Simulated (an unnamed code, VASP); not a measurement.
Two plane-wave programs on SrVO3

```
CELL_PARAMETERS angstrom
3.84090 0.00000 0.00000
0.00000 3.84090 0.00000
0.00000 0.00000 3.84090
ATOMIC_POSITIONS crystal
Sr 0.50000 0.50000 0.50000
V 0.00000 0.00000 0.00000
O 0.00000 0.00000 0.50000
O 0.00000 0.50000 0.00000
O 0.50000 0.00000 0.00000
```

Alike in both runs: functional LDA; k mesh 7 × 7 × 7; occupations fermi-dirac, width 0.05 eV; collinear spin.

```csv
,VASP,unnamed code
version,VASP 6.6.1,unnamed code
potentials or method,"VASP PAW LDA potentials, release 64 (Sr_sv, V_sv, O)",unnamed-code PAW
plane-wave cutoff (eV),520,420
valence electrons in the cell,41,41
task,single point,band structure
```

The unnamed code gave:

| Item | Value |
| --- | --- |
| gap on the k mesh at the Fermi level (eV) | none |
| pressure (GPa) | -10.5 |
| net moment per atom (μB) | 0.00 |

Problem. What did VASP give for the same quantities?

Solution. gap on the k mesh at the Fermi level (eV): none; pressure (GPa): -9.4; net moment per atom (μB): 0.00.

LDA's correlation is that of Perdew and Zunger in VASP and of Perdew and Wang (1992) in the unnamed code. A gap of «none» marks a metal or a gap that the smearing closes.

Time and hardware:

|  | VASP | unnamed code |
| --- | --- | --- |
| wall time | not given | 8.2 s |
| run on | 1 core | 2 threads |
| processor | AMD EPYC 9R45 (Zen 5) | Arm Neoverse V2 |
| launch command | `mpirun -np 1 vasp_std > vasp.out` | `dft run input.yaml --threads 2 --pin off --max-ram 5120MiB --backend cpu --events-out ev --progress --plain --runs-dir out` |

Each run was timed once on a host shared with other jobs, which can slow it. A time includes anything else that the run computed. The unnamed code was a development build. These times show the scale of the cost.
